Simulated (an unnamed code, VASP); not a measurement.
**One calculation of Cd2SeS, two programs**

```
Cd S Se
1.0
     4.38633    0.00000    0.00000
     0.00000    7.14770    0.00000
     0.00000    0.00000   14.56177
Cd S Se
8 4 4
Direct
  0.50000 0.98949 0.00157
  0.00000 0.49040 0.07764
  0.00000 0.99040 0.24015
  0.50000 0.48949 0.31622
  0.50000 0.00616 0.48174
  0.00000 0.50449 0.57436
  0.00000 0.00449 0.74343
  0.50000 0.50616 0.83605
  0.50000 0.62258 0.00351
  0.00000 0.12220 0.07496
  0.00000 0.62220 0.24283
  0.50000 0.12258 0.31427
  0.50000 0.62838 0.48755
  0.00000 0.12830 0.56949
  0.00000 0.62830 0.74830
  0.50000 0.12838 0.83024
```

Alike in both runs: functional PBE; k mesh 6 × 4 × 2; occupations gaussian, width 0.03 eV; no spin polarisation.

The unnamed code relaxed the structure, and its values are those at the end. VASP's run is a single point on that final structure, the one shown.

```csv
,VASP,unnamed code
version,VASP 6.6.1,unnamed code
potentials or method,"VASP PAW PBE potentials, release 64 (Cd, S, Se)","scalar-relativistic, plane waves, PAW"
plane-wave cutoff (eV),400,420
valence electrons in the cell,144,248
```

```csv
,VASP,unnamed code,unnamed code less VASP
gap on the k mesh at the Fermi level (eV),0.64,0.65,+0.003
least direct gap on the mesh (eV),0.64,0.65,+0.003
rms of the force components (eV/Å),0.005,0.004,-0.0012
```

VASP's potentials hold 144 valence electrons a cell and the unnamed code's 248, so a difference there can come from the potentials and not from the codes. The unnamed code's warnings: structure snapped to symmetry.

Time and hardware:

- unnamed code: 64 s of wall time on 8 threads of an Intel Xeon Platinum 8488C (Sapphire Rapids), started by `dft run input.yaml --threads 8 --pin off --max-ram 22528MiB --backend cpu --events-out ev --progress --plain --runs-dir out`.

Each run was timed once on a shared host, so it is rough. The unnamed code's time covers its whole relaxation, of 4 steps. The unnamed code was a development build.
